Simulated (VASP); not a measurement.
# Ga16As15N (a cell with a defect) (N_As) in VASP: single point with LDA

Aim: the single point of Ga16As15N (a cell with a defect) (N_As) with LDA.

Everything below comes from runs of VASP 6.6.1. Logs are shortened: lines on timing, memory, paths and dates and some standing lists are left out, and cuts for length are marked.

## 1. The cell of the first run

The cell holds a defect, 32 atoms: a = 9.812 Å, b = 9.812 Å, c = 9.812 Å, α = 109.47°, β = 109.47°, γ = 109.47°.

## 2. Single point, LDA, collinear spin

Contents of INCAR:

```
SYSTEM = Ga16As15N
PREC = Accurate
ENCUT = 520
EDIFF = 1E-6
ISMEAR = -1
SIGMA = 0.01
LREAL = Auto
LASPH = .TRUE.
NELM = 200
ALGO = Normal
ISIF = 2
LWAVE = .FALSE.
LCHARG = .FALSE.
ISPIN = 2
MAGMOM = 0 0.01 0 0.01 0.01 0 0 0.01 0.01 0 0.01 0.01 0.01 0 0.01 0.01 0.03 0.02 0.02 0.04 0.04 0.05 0.03 0.02 0.02 0.04 0.04 0.02 0.04 0.02 0.05 0
LORBIT = 11
NUPDOWN = 1.0
NBANDS = 170
NELECT = 287.0
GGA_COMPAT = .FALSE.
```

Contents of KPOINTS:

```
Automatic mesh
0
Gamma
  1 1 1
  0.25 0.25 0.25
```

Contents of POSCAR:

```
Ga16As15N
1.0
   -5.6649742041      5.6649742041     -5.6649742041
    5.6649742041      5.6649742041      5.6649742041
    5.6649742041     -5.6649742041     -5.6649742041
Ga As N
16 15 1
Direct
    0.0375784423      0.0378768512      0.0379958391
    0.0039292716      0.2481261881      0.7457016918
   -0.0059909805      0.4955019558      0.4960416964
    0.0046883078      0.7456024361      0.2490572030
    0.2502348523      0.0026248718      0.7477504429
    0.2486762937      0.2484964027      0.4599515921
    0.2491847838      0.4598253329      0.2493366175
    0.2508733840      0.7472536800      0.0031096094
    0.4960355599     -0.0075220604      0.4946170066
    0.4601850470      0.2490011945      0.2492454678
    0.4964876419      0.4938145678     -0.0073654301
    0.5068027217      0.7517385835      0.7521656194
    0.7472215294      0.0020709438      0.2489085319
    0.7471292921      0.2484544988      0.0023051666
    0.7521868600      0.5041130722      0.7502717700
    0.7521904156      0.7501488195      0.5053514897
    0.0037978973      0.0041397905      0.7612866757
    0.0046372336      0.2488341743      0.4934348335
    0.0045628388      0.4929468601      0.2491942050
    0.0032581765      0.7609399245      0.0043077487
    0.2482608510      0.0056435945      0.4941892997
    0.2479033727      0.4934982875      0.0058530533
    0.2479544758      0.7482381772      0.7484666938
    0.4929289642      0.0059675933      0.2492301942
    0.4930956261      0.2485395842      0.0061598544
    0.4914205037      0.4921238001      0.7367809491
    0.4917103754      0.7368032777      0.4926377832
    0.7602270829      0.0043128181      0.0046303948
    0.7483076861      0.2487374048      0.7496731087
    0.7363096962      0.4916426975      0.4919492115
    0.7480066581      0.7492943566      0.2492775941
    0.2487294128      0.2487427674      0.2491175343
```

Potentials or basis: VASP PAW LDA potentials, release 64 (Ga_d, As, N).

Started as:

```sh
cat potpaw_LDA.64/Ga_d/POTCAR potpaw_LDA.64/As/POTCAR potpaw_LDA.64/N/POTCAR > POTCAR
mpirun -np 1 vasp_std > vasp.out
```

OUTCAR:

```text
SYSTEM = Ga16As15N
   PREC = Accurate
   ENCUT = 520
   EDIFF = 1E-6
   ISMEAR = -1
   LREAL = Auto
   LASPH = .TRUE.
   NELM = 200
   ISIF = 2
   ISPIN = 2
   LORBIT = 11
   NUPDOWN = 1.0
   NELECT = 287.0

 ion  position               nearest neighbor table
   1  0.038  0.038  0.038-  32 2.07  17 2.51  20 2.51  28 2.52
   2  0.004  0.248  0.746-  17 2.45  22 2.46  18 2.48  29 2.52
   3  0.994  0.496  0.496-  18 2.45  19 2.45  23 2.48  30 2.50
   4  0.005  0.746  0.249-  20 2.45  21 2.45  19 2.48  31 2.53
   5  0.250  0.003  0.748-  25 2.45  17 2.47  23 2.49  21 2.49
   6  0.249  0.248  0.460-  32 2.07  21 2.51  26 2.52  18 2.52
[... 24 lines left out ...]
  31  0.748  0.749  0.249-  13 2.48  16 2.50  11 2.50   4 2.53
  32  0.249  0.249  0.249-   7 2.07   6 2.07   1 2.07  10 2.07

  LATTYP: Found a body centered cubic cell.
 ALAT       =    11.3299484082

  Lattice vectors:

 A1 = (  -5.6649742041,   5.6649742041,  -5.6649742041)
 A2 = (   5.6649742041,   5.6649742041,   5.6649742041)
 A3 = (   5.6649742041,  -5.6649742041,  -5.6649742041)

Analysis of symmetry for initial positions (statically):
=====================================================================
 Subroutine PRICEL returns:
 Original cell was already a primitive cell.

 Routine SETGRP: Setting up the symmetry group for a
 body centered cubic supercell.

 Subroutine GETGRP returns: Found  1 space group operations
 (whereof  1 operations were pure point group operations)
 out of a pool of 48 trial point group operations.

The static configuration has the point symmetry C_1 .

Analysis of symmetry for dynamics (positions and initial velocities):
=====================================================================
 Subroutine PRICEL returns:
 Original cell was already a primitive cell.

 Routine SETGRP: Setting up the symmetry group for a
 body centered cubic supercell.

 Subroutine GETGRP returns: Found  1 space group operations
 (whereof  1 operations were pure point group operations)
 out of a pool of 48 trial point group operations.

The dynamic configuration has the point symmetry C_1 .

Analysis of structural, dynamic, and magnetic symmetry:
=====================================================================
 Subroutine PRICEL returns:
 Original cell was already a primitive cell.

 Routine SETGRP: Setting up the symmetry group for a
 body centered cubic supercell.

 Subroutine GETGRP returns: Found  1 space group operations
 (whereof  1 operations were pure point group operations)
 out of a pool of 48 trial point group operations.

The overall configuration has the point symmetry C_1 .

 Subroutine INISYM returns: Found  1 space group operations
 (whereof  1 operations are pure point group operations),
 and found     1 'primitive' translations

----------------------------------------------------------------------------------------

                                     Primitive cell

  volume of cell :     727.1999

  direct lattice vectors                    reciprocal lattice vectors
    -5.664974204  5.664974204 -5.664974204     0.000000000  0.088261655 -0.088261655
     5.664974204  5.664974204  5.664974204     0.088261655  0.088261655  0.000000000
     5.664974204 -5.664974204 -5.664974204     0.088261655  0.000000000 -0.088261655

  length of vectors
     9.812023145  9.812023145  9.812023145     0.124820830  0.124820830  0.124820830

  position of ions in fractional coordinates (direct lattice)
     0.037578442  0.037876851  0.037995839
     0.003929272  0.248126188  0.745701692
     0.994009019  0.495501956  0.496041696
     0.004688308  0.745602436  0.249057203
     0.250234852  0.002624872  0.747750443
     0.248676294  0.248496403  0.459951592
[... 24 lines left out ...]
     0.748006658  0.749294357  0.249277594
     0.248729413  0.248742767  0.249117534

  ion indices of the primitive-cell ions
   primitive index   ion index
                 1           1
                 2           2
                 3           3
                 4           4
                 5           5
                 6           6
[... 24 lines left out ...]
                31          31
                32          32

----------------------------------------------------------------------------------------

 KPOINTS: Automatic mesh

Automatic generation of k-mesh.
 Grid dimensions read from file:
 generate k-points for:    1    1    1

 Generating k-lattice:

  Cartesian coordinates                     Fractional coordinates (reciprocal lattice)
     0.000000000  0.088261655 -0.088261655     1.000000000  0.000000000  0.000000000
     0.088261655  0.088261655  0.000000000     0.000000000  1.000000000  0.000000000
     0.088261655  0.000000000 -0.088261655     0.000000000  0.000000000  1.000000000

  Length of vectors
     0.124820830  0.124820830  0.124820830

  Shift w.r.t. Gamma in fractional coordinates (k-lattice)
     0.250000000  0.250000000  0.250000000

 Subroutine IBZKPT returns following result:
 ===========================================

 Found      1 irreducible k-points:

 Following reciprocal coordinates:
            Coordinates               Weight
  0.250000  0.250000  0.250000      2.000000
   k-points           NKPTS =      1   k-points in BZ     NKDIM =      1   number of bands    NBANDS=    170
   number of dos      NEDOS =    301   number of ions     NIONS =     32
   total plane-waves  NPLWV = 512000
   dimension x,y,z NGX =    80 NGY =   80 NGZ =   80
   dimension x,y,z NGXF=   160 NGYF=  160 NGZF=  160
   ions per type =              16  15   1
   NGX,Y,Z   is equivalent  to a cutoff of  13.55, 13.55, 13.55 a.u.
   NGXF,Y,Z  is equivalent  to a cutoff of  27.11, 27.11, 27.11 a.u.
 SYSTEM =  Ga16As15N
   PREC   = accura    normal or accurate (medium, high low for compatibility)
   ISTART =      0    job   : 0-new  1-cont  2-samecut
   ICHARG =      2    charge: 1-file 2-atom 10-const
   ISPIN  =      2    spin polarized calculation?
   LNONCOLLINEAR =      F non collinear calculations
   LSORBIT =      F    spin-orbit coupling
   LASPH  =      T    aspherical Exc in radial PAW
   ENCUT  =  520.0 eV  38.22 Ry    6.18 a.u.  18.24 18.24 18.24*2*pi/ulx,y,z
   NELM   =    200;   NELMIN=  2; NELMDL= -5     # of ELM steps
   EDIFF  = 0.1E-05   stopping-criterion for ELM
   LREAL  =      T    real-space projection
   EDIFFG = 0.1E-04   stopping-criterion for IOM
   NSW    =      0    number of steps for IOM
   IBRION =     -1    ionic relax: 0-MD 1-quasi-New 2-CG
   NFREE  =      0    steps in history (QN), initial steepest desc. (CG)
   ISIF   =      2    stress and relaxation
   ISYM   =      2    0-nonsym 1-usesym 2-fastsym
   POTIM  = 0.5000    time-step for ionic-motion
   TEBEG  =    0.0;   TEEND  =   0.0 temperature during run
   PSTRESS=    0.0 pullay stress
   NELECT =     287.0000    total number of electrons
   NUPDOWN=       1.0000    fix difference up-down
   EMIN   =  10.00;   EMAX   =-10.00  energy-range for DOS
   EFERMI =   0.00;   METHOD = LEGACY
   ISMEAR =    -1;   SIGMA  =   0.01  broadening in eV -4-tet -1-fermi 0-gaus
   EFERMI_NEDOS =   21; number of points for ismear=-14 and -15
   IALGO  =     38    algorithm
   IMIX   =      4    mixing-type and parameters
     AMIX     =   0.40;   BMIX     =  1.00
     AMIX_MAG =   1.60;   BMIX_MAG =  1.00
  volume/ion in A,a.u.               =      22.72       153.36
  Fermi-wavevector in a.u.,A,eV,Ry     =   1.200837  2.269254 19.619743  1.442010
  Thomas-Fermi vector in A             =   2.336663
   LORBIT       =     11    0 simple, 1 ext, 2 COOP (PROOUT), +10 PAW based schemes
   GGA     = CA    functional components
   LHFCALC =     F    Hartree Fock is set to
   AEXX    =    0.0000 exact exchange contribution
   IVDW    =     0    specifies the selected vdW correction
   LEPSILON=     F    determine dielectric tensor
   LRPA    =     F    only Hartree local field effects (RPA)
 spin polarized calculation
  energy-cutoff  :      520.00
  volume of cell :      727.20
 maximum number of plane-waves:     19608
 NGX is ok and might be reduce to    72
   NGX = 37   NGY = 37   NGZ = 37

 number of electron     287.0000003 magnetization       0.9999781

 Free energy of the ion-electron system (eV)
  ---------------------------------------------------
  ext. energy  EPLUGINS =         0.00000000
  ---------------------------------------------------
  free energy    TOTEN  =      -156.92929980 eV

  energy without entropy =     -156.91540182  energy(sigma->0) =     -156.92235081

 E-fermi :   3.1299     XC(G=0):  -9.8014

 val. band max:        3.1254583017   @ k =   0.2500   0.2500   0.2500
 cond. band min:       3.1339920939   @ k =   0.2500   0.2500   0.2500
 fundamental gap:      0.0085337922
 Fermi energy:         3.3331001724

 spin component 1

 k-point     1 :       0.2500    0.2500    0.2500
  band No.  band energies     occupation
      1     -12.2867      1.00000
      2     -11.5508      1.00000
      3     -11.5492      1.00000
      4     -11.5459      1.00000
      5     -11.5368      1.00000
      6     -11.5329      1.00000
[... 147 lines left out ...]
    154       5.6827      0.00000
    155       5.8222      0.00000
 Fermi energy:         3.1298726190

 spin component 2

 k-point     1 :       0.2500    0.2500    0.2500
  band No.  band energies     occupation
      1     -12.2877      1.00000
      2     -11.5484      1.00000
      3     -11.5460      1.00000
      4     -11.5433      1.00000
      5     -11.5344      1.00000
      6     -11.5305      1.00000
[... 147 lines left out ...]
    154       5.6989      0.00000
    155       5.8388      0.00000
 [bands above 155 left out]

------------------------ aborting loop because EDIFF is reached ----------------------------------------

  FORCE on cell =-STRESS in cart. coord.  units (eV):
  Direction    XX          YY          ZZ          XY          YZ          ZX
  --------------------------------------------------------------------------------------
  -------------------------------------------------------------------------------------
  Total      -27.8153638    -28.6609930    -28.2344331      1.4960457      1.7716255     -1.2266440
  in kB      -61.2832129    -63.1463153    -62.2065123      3.2961095      3.9032710     -2.7025599
  external PRESSURE =     -62.2120135 kB  Pullay stress =       0.0000000 kB

 VOLUME and BASIS-vectors are now :
 -----------------------------------------------------------------------------
  energy-cutoff  :      520.00
  volume of cell :      727.20
      direct lattice vectors                 reciprocal lattice vectors
    -5.664974204  5.664974204 -5.664974204     0.000000000  0.088261655 -0.088261655
     5.664974204  5.664974204  5.664974204     0.088261655  0.088261655  0.000000000
     5.664974204 -5.664974204 -5.664974204     0.088261655  0.000000000 -0.088261655

 POSITION                                       TOTAL-FORCE (eV/Angst)
 -----------------------------------------------------------------------------------
      0.21694      0.21221     -0.21355         0.032453      0.037598     -0.042265
      5.60775     -2.79649     -2.84101         0.013817     -0.004167     -0.046540
     -0.01397      5.62798     -5.63409        -0.047373      0.014777     -0.013818
      5.60816      2.83948      2.78636         0.013174      0.043034      0.012445
      2.83328     -2.80354     -5.63869         0.038570     -0.002269     -0.014444
      2.60459      0.21086     -2.60663        -0.037550      0.038299      0.034297
[... 24 lines left out ...]
      1.41945      7.07002     -1.40486         0.002091     -0.005529      0.005692
      1.41132      1.40692     -1.41117         0.002821      0.000030      0.003025
 -----------------------------------------------------------------------------------
    total drift:                                0.006659      0.007745     -0.005322

  FREE ENERGIE OF THE ION-ELECTRON SYSTEM (eV)
  ---------------------------------------------------
  free  energy   TOTEN  =      -156.9292997971 eV

  energy  without entropy=     -156.9154018207  energy(sigma->0) =     -156.92235081

 total charge

# of ion       s       p       d       tot
------------------------------------------
    1        0.854   0.714  10.007  11.575
    2        0.882   0.771   9.987  11.641
    3        0.880   0.778   9.989  11.648
    4        0.883   0.769   9.987  11.639
    5        0.882   0.772   9.988  11.642
    6        0.854   0.713  10.007  11.574
[... 24 lines left out ...]
   31        1.216   1.549   0.026   2.791
   32        1.219   2.334   0.000   3.553
--------------------------------------------------
tot         33.408  38.007 160.285 231.700

 magnetization (x)

# of ion       s       p       d       tot
------------------------------------------
    1       -0.001   0.003   0.001   0.004
    2       -0.001   0.010   0.003   0.012
    3       -0.001   0.005   0.002   0.006
    4       -0.001   0.011   0.003   0.014
    5       -0.001   0.010   0.003   0.012
    6       -0.001   0.004   0.001   0.005
[... 24 lines left out ...]
   31        0.001   0.043   0.000   0.044
   32       -0.000  -0.002   0.000  -0.002
--------------------------------------------------
tot         -0.004   0.562   0.042   0.600
```

It took 8.1 min on 1 thread of Intel Xeon 6975P-C (Granite Rapids), shared host; peak memory 0.88 GiB.

What came out:

```yaml
Free_energy: -156.9293 eV
Largest_force: 0.067 eV/Å
Net_moment: 1.00 μB per cell
Site_moments: Ga +0.00, +0.01, -0.00, +0.02; As +0.03, +0.02, +0.04; N -0.00 μB
Valence_electrons_inside_the_program's_atomic_spheres: Ga 11.57, 11.64, 11.65, 11.58; As 2.81, 2.82, 2.80, 2.79; N 3.55
```

Forces in eV/Å, atoms in the order of the input:
```
Ga   0.032  0.038 -0.042
Ga   0.014 -0.004 -0.047
Ga  -0.047  0.015 -0.014
Ga   0.013  0.043  0.012
Ga   0.039 -0.002 -0.014
Ga  -0.038  0.038  0.034
Ga  -0.039 -0.037 -0.036
Ga   0.042  0.010  0.012
Ga   0.012  0.018  0.038
Ga   0.030 -0.039  0.036
Ga   0.019 -0.039 -0.014
Ga  -0.049 -0.006  0.008
Ga  -0.016  0.040 -0.017
Ga  -0.015  0.017 -0.043
Ga  -0.012 -0.007  0.040
Ga  -0.019 -0.034  0.013
As   0.002  0.057  0.006
As   0.005 -0.006  0.058
As   0.005 -0.059  0.004
As  -0.002 -0.002 -0.061
As  -0.061 -0.004  0.002
As  -0.065  0.002  0.004
As   0.007 -0.013  0.006
As  -0.002 -0.062  0.002
As   0.000  0.000  0.060
As   0.004  0.059 -0.004
As   0.009 -0.001 -0.058
As   0.061 -0.005  0.005
As   0.001 -0.011  0.006
As   0.067  0.001 -0.004
As   0.002 -0.006  0.006
N    0.003  0.000  0.003
```

Caveat: the k points lie up to 0.78 Å⁻¹ apart; the cell carries a net charge on a neutralising background, which shifts energy and pressure; the cell is charged against a uniform background, so pressure and absolute levels hang on convention; the total moment is fixed, so each spin has its own Fermi level.
